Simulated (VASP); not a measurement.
# ZrIBr in VASP: relaxation of the atoms with PBE+D3(BJ)

Aim: the relaxation of the atoms of ZrIBr with PBE+D3(BJ).

All numbers are computed with VASP 6.6.1; they aren't measurements. Logs are shortened: lines on timing, memory, paths and dates and some standing lists are left out, and cuts for length are marked.

## (1) The cell of the first run

The cell holds a slab with vacuum, 3 atoms: a = 3.726 Å, b = 3.726 Å, c = 32.000 Å, α = 90.00°, β = 90.00°, γ = 120.00°.

## (2) Relaxation of the atoms, PBE+D3(BJ) (biaxial strain +0.020)

INCAR

```
SYSTEM = ZrIBr
ALGO     = Normal         ! electronic algorithm
DIPOL    = 0.5 0.5 0.500
EDIFF    = 1E-7           ! SCF threshold, eV
EDIFFG   = -0.01          ! ionic threshold
ENCUT    = 450            ! plane-wave cutoff, eV
GGA      = PE             ! functional
GGA_COMPAT= .FALSE.      
IBRION   = 2              ! ionic algorithm
IDIPOL   = 3            
ISIF     = 2              ! what is computed and relaxed
ISMEAR   = 0              ! smearing method
IVDW     = 12             ! dispersion correction
LASPH    = .TRUE.         ! aspherical terms in the spheres
LCHARG   = .FALSE.        ! write CHGCAR
LDIPOL   = .TRUE.       
LREAL    = .FALSE.        ! projectors in reciprocal space
LWAVE    = .FALSE.        ! write WAVECAR
NELM     = 120            ! most SCF steps
NELMDL   = -8           
NELMIN   = 4            
NSW      = 60             ! ionic steps
PREC     = Accurate       ! precision mode
SIGMA    = 0.02           ! smearing width, eV
```

KPOINTS

```
k-points
0
G
  9 9 1
  0 0 0
```

POSCAR

```
ZrIBr
1.0
    3.7255206167      0.0000000000      0.0000000000
   -1.8627603083      3.2263954964      0.0000000000
    0.0000000000      0.0000000000     32.0000000000
Zr Br I
1 1 1
Direct
    0.0000000000      0.0000000000      0.5020350603
    0.3333333333      0.6666666667      0.5580009394
    0.3333333333      0.6666666667      0.4399640003
```

Potentials or basis: VASP PAW PBE potentials, release 64 (Zr_sv, Br, I).

On the command line:

```
$ cat potpaw_PBE.64/Zr_sv/POTCAR potpaw_PBE.64/Br/POTCAR potpaw_PBE.64/I/POTCAR > POTCAR
$ mpirun -np 1 vasp_std > vasp.out
```

OUTCAR:

```text
SYSTEM = ZrIBr
   EDIFF = 1E-7
   EDIFFG = -0.01
   ENCUT = 450
   GGA = PE
   IBRION = 2
   ISIF = 2
   ISMEAR = 0
   IVDW = 12
   LASPH = .TRUE.
   LREAL = .FALSE.
   NELM = 120
   NELMDL = -8
   NELMIN = 4
   NSW = 60
   PREC = Accurate
 IVDW          = 12

 ion  position               nearest neighbor table
   1  0.000  0.000  0.502-   2 2.80   2 2.80   2 2.80   3 2.93   3 2.93   3 2.93
   2  0.333  0.667  0.558-   1 2.80   1 2.80   1 2.80
   3  0.333  0.667  0.440-   1 2.93   1 2.93   1 2.93

  LATTYP: Found a hexagonal cell.
 ALAT       =     3.7255206167
 C/A-ratio  =     8.5894035471

  Lattice vectors:

 A1 = (   3.7255206167,   0.0000000000,   0.0000000000)
 A2 = (  -1.8627603083,   3.2263954964,   0.0000000000)
 A3 = (   0.0000000000,   0.0000000000,  32.0000000000)

Analysis of symmetry for initial positions (statically):
=====================================================================
 Subroutine PRICEL returns:
 Original cell was already a primitive cell.

 Routine SETGRP: Setting up the symmetry group for a
 hexagonal supercell.

 Subroutine GETGRP returns: Found  6 space group operations
 (whereof  6 operations were pure point group operations)
 out of a pool of 24 trial point group operations.

The static configuration has the point symmetry C_3v.

Analysis of symmetry for dynamics (positions and initial velocities):
=====================================================================
 Subroutine PRICEL returns:
 Original cell was already a primitive cell.

 Routine SETGRP: Setting up the symmetry group for a
 hexagonal supercell.

 Subroutine GETGRP returns: Found  6 space group operations
 (whereof  6 operations were pure point group operations)
 out of a pool of 24 trial point group operations.

The dynamic configuration has the point symmetry C_3v.

 Subroutine INISYM returns: Found  6 space group operations
 (whereof  6 operations are pure point group operations),
 and found     1 'primitive' translations

----------------------------------------------------------------------------------------

                                     Primitive cell

  volume of cell :     384.6401

  direct lattice vectors                    reciprocal lattice vectors
     3.725520617  0.000000000  0.000000000     0.268418861  0.154971702  0.000000000
    -1.862760308  3.226395496  0.000000000     0.000000000  0.309943403  0.000000000
     0.000000000  0.000000000 32.000000000     0.000000000  0.000000000  0.031250000

  length of vectors
     3.725520617  3.725520617 32.000000000     0.309943403  0.309943403  0.031250000

  position of ions in fractional coordinates (direct lattice)
     0.000000000  0.000000000  0.502035060
     0.333333333  0.666666667  0.558000939
     0.333333333  0.666666667  0.439964000

  ion indices of the primitive-cell ions
   primitive index   ion index
                 1           1
                 2           2
                 3           3

----------------------------------------------------------------------------------------

 KPOINTS: k-points

Automatic generation of k-mesh.
 Grid dimensions read from file:
 generate k-points for:    9    9    1

 Generating k-lattice:

  Cartesian coordinates                     Fractional coordinates (reciprocal lattice)
     0.029824318  0.017219078  0.000000000     0.111111111 -0.000000000  0.000000000
     0.000000000  0.034438156  0.000000000     0.000000000  0.111111111  0.000000000
     0.000000000  0.000000000  0.031250000     0.000000000  0.000000000  1.000000000

  Length of vectors
     0.034438156  0.034438156  0.031250000

  Shift w.r.t. Gamma in fractional coordinates (k-lattice)
     0.000000000  0.000000000  0.000000000

 Subroutine IBZKPT returns following result:
 ===========================================

 Found     12 irreducible k-points:

 Following reciprocal coordinates:
            Coordinates               Weight
  0.000000  0.000000  0.000000      1.000000
  0.111111  0.000000  0.000000      6.000000
  0.222222  0.000000  0.000000      6.000000
  0.333333 -0.000000  0.000000      6.000000
  0.444444  0.000000  0.000000      6.000000
  0.111111  0.111111  0.000000      6.000000
  0.222222  0.111111  0.000000     12.000000
  0.333333  0.111111  0.000000     12.000000
  0.444444  0.111111  0.000000      6.000000
  0.222222  0.222222  0.000000      6.000000
  0.333333  0.222222  0.000000     12.000000
  0.333333  0.333333  0.000000      2.000000
   k-points           NKPTS =     12   k-points in BZ     NKDIM =     12   number of bands    NBANDS=     17
   number of dos      NEDOS =    301   number of ions     NIONS =      3
   total plane-waves  NPLWV = 175616
   dimension x,y,z NGX =    28 NGY =   28 NGZ =  224
   dimension x,y,z NGXF=    56 NGYF=   56 NGZF=  448
   ions per type =               1   1   1
   NGX,Y,Z   is equivalent  to a cutoff of  12.49, 12.49, 11.64 a.u.
   NGXF,Y,Z  is equivalent  to a cutoff of  24.99, 24.99, 23.27 a.u.
 SYSTEM =  ZrIBr
   PREC   = accura    normal or accurate (medium, high low for compatibility)
   ISTART =      0    job   : 0-new  1-cont  2-samecut
   ICHARG =      2    charge: 1-file 2-atom 10-const
   ISPIN  =      1    spin polarized calculation?
   LNONCOLLINEAR =      F non collinear calculations
   LSORBIT =      F    spin-orbit coupling
   LASPH  =      T    aspherical Exc in radial PAW
   ENCUT  =  450.0 eV  33.07 Ry    5.75 a.u.   6.44  6.44 55.35*2*pi/ulx,y,z
   NELM   =    120;   NELMIN=  4; NELMDL= -8     # of ELM steps
   EDIFF  = 0.1E-06   stopping-criterion for ELM
   LREAL  =      F    real-space projection
   EDIFFG = -.1E-01   stopping-criterion for IOM
   NSW    =     60    number of steps for IOM
   IBRION =      2    ionic relax: 0-MD 1-quasi-New 2-CG
   NFREE  =      1    steps in history (QN), initial steepest desc. (CG)
   ISIF   =      2    stress and relaxation
   ISYM   =      2    0-nonsym 1-usesym 2-fastsym
   POTIM  = 0.5000    time-step for ionic-motion
   TEBEG  =    0.0;   TEEND  =   0.0 temperature during run
   PSTRESS=    0.0 pullay stress
   NELECT =      26.0000    total number of electrons
   NUPDOWN=      -1.0000    fix difference up-down
   EMIN   =  10.00;   EMAX   =-10.00  energy-range for DOS
   EFERMI =   0.00;   METHOD = LEGACY
   ISMEAR =     0;   SIGMA  =   0.02  broadening in eV -4-tet -1-fermi 0-gaus
   EFERMI_NEDOS =   21; number of points for ismear=-14 and -15
   IALGO  =     38    algorithm
   IMIX   =      4    mixing-type and parameters
     AMIX     =   0.40;   BMIX     =  1.00
     AMIX_MAG =   1.60;   BMIX_MAG =  1.00
  volume/ion in A,a.u.               =     128.21       865.23
  Fermi-wavevector in a.u.,A,eV,Ry     =   0.666880  1.260221  6.050906  0.444729
  Thomas-Fermi vector in A             =   1.741317
   LORBIT       =      0    0 simple, 1 ext, 2 COOP (PROOUT), +10 PAW based schemes
   GGA     = PE    functional components
   LHFCALC =     F    Hartree Fock is set to
   AEXX    =    0.0000 exact exchange contribution
   IVDW    =    12    specifies the selected vdW correction
   LEPSILON=     F    determine dielectric tensor
   LRPA    =     F    only Hartree local field effects (RPA)
 conjugate gradient relaxation of ions
 non-spin polarized calculation
 Gauss-broadening in eV      SIGMA  =   0.02
  energy-cutoff  :      450.00
  volume of cell :      384.64
 maximum number of plane-waves:      8403
 NGX is ok and might be reduce to    28
   NGX = 13   NGY = 13   NGZ =111

--------------------------------------- Ionic step        1  -------------------------------------------

 number of electron      25.9999997 magnetization

 Free energy of the ion-electron system (eV)
  ---------------------------------------------------
  ext. energy  EPLUGINS =         0.00000000
  ---------------------------------------------------
  free energy    TOTEN  =       -14.89310643 eV

  energy without entropy =      -14.89310643  energy(sigma->0) =      -14.89310643

------------------------ aborting loop because EDIFF is reached ----------------------------------------

 Edisp (eV)   -0.84201

 E8    (eV) :    -0.4073

  FORCE on cell =-STRESS in cart. coord.  units (eV):
  Direction    XX          YY          ZZ          XY          YZ          ZX
  --------------------------------------------------------------------------------------
  -------------------------------------------------------------------------------------
  Total      -1.43328    -1.43328    -0.79492    -0.00000     0.00000    -0.00000
  in kB      -5.97016    -5.97016    -3.31115    -0.00000     0.00000    -0.00000
  external pressure =       -5.08 kB  Pullay stress =        0.00 kB
[... 186 lines left out ...]
  energy  without entropy=      -15.7410808070  energy(sigma->0) =      -15.74108081

--------------------------------------- Ionic step        6  -------------------------------------------

 number of electron      26.0000000 magnetization

 dipolmoment           0.000000      0.000000      0.027059 electrons x Angstroem

 Free energy of the ion-electron system (eV)
  ---------------------------------------------------
  ext. energy  EPLUGINS =         0.00000000
  ---------------------------------------------------
  free energy    TOTEN  =       -14.89394609 eV

  energy without entropy =      -14.89394609  energy(sigma->0) =      -14.89394609

 E-fermi :  -1.2469     XC(G=0):  -2.4020

 val. band max:       -1.3520067490   @ k =   0.3333   0.3333   0.0000
 cond. band min:      -0.4476540687   @ k =   0.1111   0.1111   0.0000
 fundamental gap:      0.9043526803
 Fermi energy:        -1.2468868148

 k-point     1 :       0.0000    0.0000    0.0000
  band No.  band energies     occupation
      1     -51.0813      2.00000
      2     -29.2531      2.00000
      3     -29.0076      2.00000
      4     -29.0076      2.00000
      5     -18.2804      2.00000
      6     -16.1915      2.00000
[... 9 lines left out ...]
     16       0.1679      0.00000
     17       0.1679      0.00000
[... 205 lines left out ...]
      3     -29.1683      2.00000
      4     -29.1307      2.00000
      5     -17.8179      2.00000
      6     -15.2144      2.00000
[... 9 lines left out ...]
     16       1.0823      0.00000
     17       1.6768      0.00000

------------------------ aborting loop because EDIFF is reached ----------------------------------------

 vacuum level on the upper side and lower side of the slab       (xc-potential included)         0.134        -0.257

 Edisp (eV)   -0.84714

 E8    (eV) :    -0.4099

  FORCE on cell =-STRESS in cart. coord.  units (eV):
  Direction    XX          YY          ZZ          XY          YZ          ZX
  --------------------------------------------------------------------------------------
  -------------------------------------------------------------------------------------
  Total      -1.13460    -1.13460    -0.01162    -0.00000     0.00000     0.00000
  in kB      -4.72606    -4.72606    -0.04841    -0.00000     0.00000     0.00000
  external pressure =       -3.17 kB  Pullay stress =        0.00 kB
[... 18 lines left out ...]
  FREE ENERGIE OF THE ION-ELECTRON SYSTEM (eV)
  ---------------------------------------------------
  free  energy   TOTEN  =       -15.7410876969 eV

  energy  without entropy=      -15.7410876969  energy(sigma->0) =      -15.74108770

 reached required accuracy - stopping structural energy minimisation

 vacuum level on the upper side and lower side of the slab         2.393         1.993
```

It took 3.5 min on 1 thread of Intel Xeon 6975P-C (Granite Rapids), shared host; peak memory 0.52 GiB.

What came out:

- Free energy: -15.7411 eV
- Energy gained by relaxing: 2.0 meV/atom
- Ionic steps: 6
- Band gap on the k mesh: 0.90 eV (least direct gap 1.43 eV)
- Dispersion energy per atom: -0.282 eV

Step by step:
| step | energy change (eV) | largest force (eV/Å) | pressure (GPa) |
| --- | --- | --- | --- |
| 1 | 0.0000 | 0.2162 | -0.51 |
| 2 | -0.0034 | 0.1367 | -0.44 |
| 3 | -0.0059 | 0.0395 | -0.33 |
| 4 | -0.0059 | 0.0429 | -0.32 |
| 5 | -0.0060 | 0.0135 | -0.32 |
| 6 | -0.0060 | 0.0004 | -0.32 |

Final structure:
```
Zr Br I
1.0
     3.72552    0.00000    0.00000
    -1.86276    3.22640    0.00000
     0.00000    0.00000   32.00000
Zr Br I
1 1 1
Cartesian
  3.7255 0.0000 16.0647
  0.0000 2.1509 17.8279
  0.0000 2.1509 14.1074
```

Caveat: the cell differs from its parent crystal (biaxial strain +0.020); spin-orbit coupling is left out, which moves the levels of the heavy elements.
